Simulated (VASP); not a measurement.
# Cs (P6/mmm) in VASP: further runs

The runs below take Cs through single point, with PBE.

Program: VASP 6.6.1. These are calculated values, not measurements. Logs are shortened: lines on timing, memory, paths and dates and some standing lists are left out, and cuts for length are marked.

## 1. The cell of the first run

Symmetry: P6/mmm, No. 191, hexagonal system. The conventional cell has a = 7.059 Å, b = 7.059 Å, c = 4.204 Å, α = 90.00°, β = 90.00°, γ = 120.00°. Cs (site symmetry 6/mmm) has 14 Cs at 4.20 to 4.59 Å within 5.5 Å. Within 5.3 Å of Cs (site symmetry -6m2) lie 11 Cs at 4.08 to 4.59 Å.

This isn't the form of Cs at room conditions, which is bcc.

## 2. Single point, PBE

Contents of INCAR:

```
ALGO     = Normal         # electronic algorithm
EDIFF    = 1E-6           # SCF threshold, eV
ENCUT    = 520            # plane-wave cutoff, eV
GGA      = PE             # functional
ISIF     = 2              # what is computed and relaxed
ISMEAR   = -1             # smearing method
LASPH    = True           # aspherical terms in the spheres
LCHARG   = True           # write CHGCAR
LELF     = True           # ELF
LREAL    = False          # projectors in reciprocal space
LVHAR    = True         
LWAVE    = False          # write WAVECAR
NBANDS   = 20             # bands
NELM     = 100            # most SCF steps
PREC     = Accurate       # precision mode
SIGMA    = 0.08           # smearing width, eV
```

Contents of KPOINTS:

```
k-points
0
Gamma
  5 5 7
```

Contents of POSCAR:

```
Cs
1.0
    7.0586359333      0.0000000000      0.0000000000
   -3.5293179666      6.1129580343      0.0000000000
    0.0000000000      0.0000000000      4.2038595878
Cs
3
Direct
    0.0000000000      0.0000000000      0.0000000000
    0.3333333333      0.6666666667      0.5000000000
    0.6666666667      0.3333333333      0.5000000000
```

Potentials or basis: VASP PAW PBE potentials, release 64 (Cs_sv).

Command:

```sh
$ cat potpaw_PBE.64/Cs_sv/POTCAR > POTCAR
$ mpirun -np 1 vasp_std > vasp.out
```

OUTCAR:

```text
EDIFF = 1E-6
   ENCUT = 520
   GGA = PE
   ISIF = 2
   ISMEAR = -1
   LASPH = True
   LREAL = False
   NELM = 100
   PREC = Accurate

 ion  position               nearest neighbor table
   1  0.000  0.000  0.000-
   2  0.333  0.667  0.500-
   3  0.667  0.333  0.500-

  LATTYP: Found a hexagonal cell.
 ALAT       =     7.0586359333
 C/A-ratio  =     0.5955626027

  Lattice vectors:

 A1 = (   7.0586359333,   0.0000000000,   0.0000000000)
 A2 = (  -3.5293179666,   6.1129580343,   0.0000000000)
 A3 = (   0.0000000000,   0.0000000000,   4.2038595878)

Analysis of symmetry for initial positions (statically):
=====================================================================
 Subroutine PRICEL returns:
 Original cell was already a primitive cell.

 Routine SETGRP: Setting up the symmetry group for a
 hexagonal supercell.

 Subroutine GETGRP returns: Found 24 space group operations
 (whereof 24 operations were pure point group operations)
 out of a pool of 24 trial point group operations.

The static configuration has the point symmetry D_6h.

Analysis of symmetry for dynamics (positions and initial velocities):
=====================================================================
 Subroutine PRICEL returns:
 Original cell was already a primitive cell.

 Routine SETGRP: Setting up the symmetry group for a
 hexagonal supercell.

 Subroutine GETGRP returns: Found 24 space group operations
 (whereof 24 operations were pure point group operations)
 out of a pool of 24 trial point group operations.

The dynamic configuration has the point symmetry D_6h.

 Subroutine INISYM returns: Found 24 space group operations
 (whereof 24 operations are pure point group operations),
 and found     1 'primitive' translations

----------------------------------------------------------------------------------------

                                     Primitive cell

  volume of cell :     181.3929

  direct lattice vectors                    reciprocal lattice vectors
     7.058635933  0.000000000  0.000000000     0.141670432  0.081793462  0.000000000
    -3.529317967  6.112958034  0.000000000     0.000000000  0.163586924  0.000000000
     0.000000000  0.000000000  4.203859588     0.000000000  0.000000000  0.237876641

  length of vectors
     7.058635933  7.058635933  4.203859588     0.163586924  0.163586924  0.237876641

  position of ions in fractional coordinates (direct lattice)
     0.000000000  0.000000000  0.000000000
     0.333333333  0.666666667  0.500000000
     0.666666667  0.333333333  0.500000000

  ion indices of the primitive-cell ions
   primitive index   ion index
                 1           1
                 2           2
                 3           3

----------------------------------------------------------------------------------------

 KPOINTS: k-points

Automatic generation of k-mesh.
 Grid dimensions read from file:
 generate k-points for:    5    5    7

 Generating k-lattice:

  Cartesian coordinates                     Fractional coordinates (reciprocal lattice)
     0.028334086  0.016358692  0.000000000     0.200000000  0.000000000  0.000000000
     0.000000000  0.032717385  0.000000000     0.000000000  0.200000000  0.000000000
     0.000000000  0.000000000  0.033982377     0.000000000  0.000000000  0.142857143

  Length of vectors
     0.032717385  0.032717385  0.033982377

  Shift w.r.t. Gamma in fractional coordinates (k-lattice)
     0.000000000  0.000000000  0.000000000

 Subroutine IBZKPT returns following result:
 ===========================================

 Found     20 irreducible k-points:

 Following reciprocal coordinates:
            Coordinates               Weight
  0.000000  0.000000  0.000000      1.000000
  0.200000  0.000000  0.000000      6.000000
  0.400000  0.000000  0.000000      6.000000
  0.200000  0.200000  0.000000      6.000000
  0.400000  0.200000  0.000000      6.000000
  0.000000  0.000000  0.142857      2.000000
[... 12 lines left out ...]
  0.200000  0.200000  0.428571     12.000000
  0.400000  0.200000  0.428571     12.000000
   k-points           NKPTS =     20   k-points in BZ     NKDIM =     20   number of bands    NBANDS=     20
   number of dos      NEDOS =    301   number of ions     NIONS =      3
   total plane-waves  NPLWV =  93312
   dimension x,y,z NGX =    54 NGY =   54 NGZ =   32
   dimension x,y,z NGXF=   108 NGYF=  108 NGZF=   64
   ions per type =               3
   NGX,Y,Z   is equivalent  to a cutoff of  12.72, 12.72, 12.65 a.u.
   NGXF,Y,Z  is equivalent  to a cutoff of  25.44, 25.44, 25.31 a.u.
 SYSTEM =  unknown system
   PREC   = accura    normal or accurate (medium, high low for compatibility)
   ISTART =      0    job   : 0-new  1-cont  2-samecut
   ICHARG =      2    charge: 1-file 2-atom 10-const
   ISPIN  =      1    spin polarized calculation?
   LNONCOLLINEAR =      F non collinear calculations
   LSORBIT =      F    spin-orbit coupling
   LASPH  =      T    aspherical Exc in radial PAW
   ENCUT  =  520.0 eV  38.22 Ry    6.18 a.u.  13.12 13.12  7.82*2*pi/ulx,y,z
   NELM   =    100;   NELMIN=  2; NELMDL= -5     # of ELM steps
   EDIFF  = 0.1E-05   stopping-criterion for ELM
   LREAL  =      F    real-space projection
   EDIFFG = 0.1E-04   stopping-criterion for IOM
   NSW    =      0    number of steps for IOM
   IBRION =     -1    ionic relax: 0-MD 1-quasi-New 2-CG
   NFREE  =      0    steps in history (QN), initial steepest desc. (CG)
   ISIF   =      2    stress and relaxation
   ISYM   =      2    0-nonsym 1-usesym 2-fastsym
   POTIM  = 0.5000    time-step for ionic-motion
   TEBEG  =    0.0;   TEEND  =   0.0 temperature during run
   PSTRESS=    0.0 pullay stress
   NELECT =      27.0000    total number of electrons
   NUPDOWN=      -1.0000    fix difference up-down
   EMIN   =  10.00;   EMAX   =-10.00  energy-range for DOS
   EFERMI =   0.00;   METHOD = LEGACY
   ISMEAR =    -1;   SIGMA  =   0.08  broadening in eV -4-tet -1-fermi 0-gaus
   EFERMI_NEDOS =   21; number of points for ismear=-14 and -15
   IALGO  =     38    algorithm
   IMIX   =      4    mixing-type and parameters
     AMIX     =   0.40;   BMIX     =  1.00
     AMIX_MAG =   1.60;   BMIX_MAG =  1.00
  volume/ion in A,a.u.               =      60.46       408.03
  Fermi-wavevector in a.u.,A,eV,Ry     =   0.867606  1.639538 10.241655  0.752740
  Thomas-Fermi vector in A             =   1.986164
   LORBIT       =      0    0 simple, 1 ext, 2 COOP (PROOUT), +10 PAW based schemes
   GGA     = PE    functional components
   LHFCALC =     F    Hartree Fock is set to
   AEXX    =    0.0000 exact exchange contribution
   IVDW    =     0    specifies the selected vdW correction
   LEPSILON=     F    determine dielectric tensor
   LRPA    =     F    only Hartree local field effects (RPA)
 non-spin polarized calculation
  energy-cutoff  :      520.00
  volume of cell :      181.39
 maximum number of plane-waves:      4905
 NGX is ok and might be reduce to    54

 number of electron      26.9999996 magnetization

 Free energy of the ion-electron system (eV)
  ---------------------------------------------------
  ext. energy  EPLUGINS =         0.00000000
  ---------------------------------------------------
  free energy    TOTEN  =        -1.38210740 eV

  energy without entropy =       -1.28698816  energy(sigma->0) =       -1.33454778

 E-fermi :   2.6591     XC(G=0):  -7.3403

 val. band max:        2.6513027635   @ k =   0.0000   0.0000   0.4286
 cond. band min:       2.6879847932   @ k =   0.4000   0.0000   0.1429
 fundamental gap:      0.0366820298
 Fermi energy:         2.6590730586

 k-point     1 :       0.0000    0.0000    0.0000
  band No.  band energies     occupation
      1     -21.1643      2.00000
      2     -21.0326      2.00000
      3     -20.9717      2.00000
      4      -8.3191      2.00000
      5      -8.3191      2.00000
      6      -8.0711      2.00000
[... 12 lines left out ...]
     19       4.1055      0.00000
     20       5.1673      0.00000

 k-point     2 :       0.2000    0.0000    0.0000
  band No.  band energies     occupation
      1     -21.1516      2.00000
      2     -21.0429      2.00000
      3     -20.9747      2.00000
      4      -8.4095      2.00000
      5      -8.3451      2.00000
      6      -7.9477      2.00000
[... 12 lines left out ...]
     19       4.7142      0.00000
     20       5.1519      0.00000

 k-point     3 :       0.4000    0.0000    0.0000
  band No.  band energies     occupation
      1     -21.1223      2.00000
      2     -21.0680      2.00000
      3     -20.9799      2.00000
      4      -8.4972      2.00000
      5      -8.2528      2.00000
      6      -7.9345      2.00000
[... 12 lines left out ...]
     19       4.5235      0.00000
     20       4.8751      0.00000

 k-point     4 :       0.2000    0.2000    0.0000
  band No.  band energies     occupation
      1     -21.1300      2.00000
      2     -21.0608      2.00000
      3     -20.9792      2.00000
      4      -8.4363      2.00000
      5      -8.3473      2.00000
      6      -7.8713      2.00000
[... 12 lines left out ...]
     19       4.7282      0.00000
     20       4.8992      0.00000

 k-point     5 :       0.4000    0.2000    0.0000
  band No.  band energies     occupation
      1     -21.1060      2.00000
      2     -21.0820      2.00000
      3     -20.9825      2.00000
      4      -8.4497      2.00000
      5      -8.2333      2.00000
      6      -8.1090      2.00000
[... 12 lines left out ...]
     19       4.5021      0.00000
     20       4.5515      0.00000
[... 261 lines left out ...]
      6      -8.2340      2.00000
[... 12 lines left out ...]
     19       4.8980      0.00000
     20       5.1291      0.00000

 k-point    18 :       0.4000    0.0000    0.4286
  band No.  band energies     occupation
      1     -21.0662      2.00000
      2     -21.0143      2.00000
      3     -20.9279      2.00000
      4      -8.3813      2.00000
      5      -8.3639      2.00000
      6      -8.2708      2.00000
[... 12 lines left out ...]
     19       4.6586      0.00000
     20       4.8212      0.00000

 k-point    19 :       0.2000    0.2000    0.4286
  band No.  band energies     occupation
      1     -21.0719      2.00000
      2     -21.0085      2.00000
      3     -20.9279      2.00000
      4      -8.4115      2.00000
      5      -8.3613      2.00000
      6      -8.2039      2.00000
[... 12 lines left out ...]
     19       4.7003      0.00000
     20       5.0384      0.00000

 k-point    20 :       0.4000    0.2000    0.4286
  band No.  band energies     occupation
      1     -21.0523      2.00000
      2     -21.0282      2.00000
      3     -20.9280      2.00000
      4      -8.4670      2.00000
      5      -8.3436      2.00000
      6      -8.2551      2.00000
[... 12 lines left out ...]
     19       4.3948      0.00000
     20       4.7566      0.00000

------------------------ aborting loop because EDIFF is reached ----------------------------------------

  FORCE on cell =-STRESS in cart. coord.  units (eV):
  Direction    XX          YY          ZZ          XY          YZ          ZX
  --------------------------------------------------------------------------------------
  -------------------------------------------------------------------------------------
  Total        3.7197294      3.7197294      3.7361471      0.0000000      0.0000000     -0.0000000
  in kB       32.8550045     32.8550045     33.0000164      0.0000000      0.0000000     -0.0000000
  external PRESSURE =      32.9033418 kB  Pullay stress =       0.0000000 kB

 VOLUME and BASIS-vectors are now :
 -----------------------------------------------------------------------------
  energy-cutoff  :      520.00
  volume of cell :      181.39
      direct lattice vectors                 reciprocal lattice vectors
     7.058635933  0.000000000  0.000000000     0.141670432  0.081793462  0.000000000
    -3.529317967  6.112958034  0.000000000     0.000000000  0.163586924  0.000000000
     0.000000000  0.000000000  4.203859588     0.000000000  0.000000000  0.237876641

 POSITION                                       TOTAL-FORCE (eV/Angst)
 -----------------------------------------------------------------------------------
      0.00000      0.00000      0.00000        -0.000000      0.000000      0.000000
     -0.00000      4.07531      2.10193        -0.000000      0.000000     -0.000000
      3.52932      2.03765      2.10193         0.000000     -0.000000      0.000000
 -----------------------------------------------------------------------------------
    total drift:                                0.000000      0.000000     -0.000000

  FREE ENERGIE OF THE ION-ELECTRON SYSTEM (eV)
  ---------------------------------------------------
  free  energy   TOTEN  =        -1.3821074005 eV

  energy  without entropy=       -1.2869881642  energy(sigma->0) =       -1.33454778
```

Run time: 27 s. Hardware: 1 thread of Intel Xeon 6975P-C (Granite Rapids), shared host; peak memory 0.29 GiB.

What came out:

```yaml
Free_energy: -1.3821 eV
Pressure: 3.3 GPa
Band_gap_on_the_k_mesh: zero (an odd number of electrons rules out a gap without spin polarisation)
```

Levels at points of the mesh, in eV from the Fermi level:
```tsv
k point	band 10	band 11	band 12	band 13	band 14	band 15	band 16	band 17
(0.00, 0.00, 0.00)	-10.17	-10.15	-10.12	-2.16	0.24	1.34	1.34	1.38
```

Caveat: the cell stands under pressure; spin-orbit coupling is left out, which moves the levels of the heavy elements.

(Part 1 of 2 ends here.)

The gap in the log of VASP goes by the Fermi energy; the results here count the filled bands.